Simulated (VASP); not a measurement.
A run of VASP 6.6.1:

File INCAR:

```
SYSTEM = Ir4O
PREC     = Accurate       ! precision mode
ENCUT    = 520            ! plane-wave cutoff, eV
EDIFF    = 1E-7           ! SCF threshold, eV
ISMEAR   = 0              ! smearing method
SIGMA    = 0.1            ! smearing width, eV
LREAL    = .FALSE.        ! projectors in reciprocal space
LASPH    = .TRUE.         ! aspherical terms in the spheres
NELM     = 80             ! most SCF steps
ALGO     = Normal         ! electronic algorithm
ISIF     = 2              ! what is computed and relaxed
LWAVE    = .FALSE.        ! write WAVECAR
LCHARG   = .FALSE.        ! write CHGCAR
LDIPOL   = .TRUE.       
IDIPOL   = 3            
DIPOL    = 0.5 0.5 0.341
GGA      = PE             ! functional
IBRION   = 2              ! ionic algorithm
NSW      = 36             ! ionic steps
EDIFFG   = -0.025         ! ionic threshold
```

Contents of KPOINTS:

```
regular mesh
0
G
  10 7 1
  0 0 0
```

POSCAR

```
Ir4O
1.0
    2.7367600872      0.0000000000      0.0000000000
    0.0000000000      3.8703632323      0.0000000000
    0.0000000000      0.0000000000     19.4599433730
Ir O
4 1
Selective dynamics
Direct
    0.5000000000      0.5000000000      0.2055504440  F F F
    0.0000000000      0.0000000000      0.2758682254  F F F
    0.5000000000      0.5000000000      0.3454282605  F F F
    0.0000000000      0.0000000000      0.4090424736  F F F
    0.5000000000      0.1250000000      0.4674949985  F F T
```

Potentials or basis: VASP PAW PBE potentials, release 64 (Ir, O).

Launch:

```bash
$ cat potpaw_PBE.64/Ir/POTCAR potpaw_PBE.64/O/POTCAR > POTCAR
$ mpirun -np 1 vasp_std > vasp.out
```

Hardware: 1 thread of Intel(R) Xeon(R) Processor (Emerald Rapids), with other jobs on the host.

Task: How long does it take, and how much memory?

Result: Wall time 23 min on 1 thread of Intel(R) Xeon(R) Processor (Emerald Rapids), with other jobs on the host, peak memory 0.37 GiB. Counts: scf iterations 157, k points 24, ion steps 17.
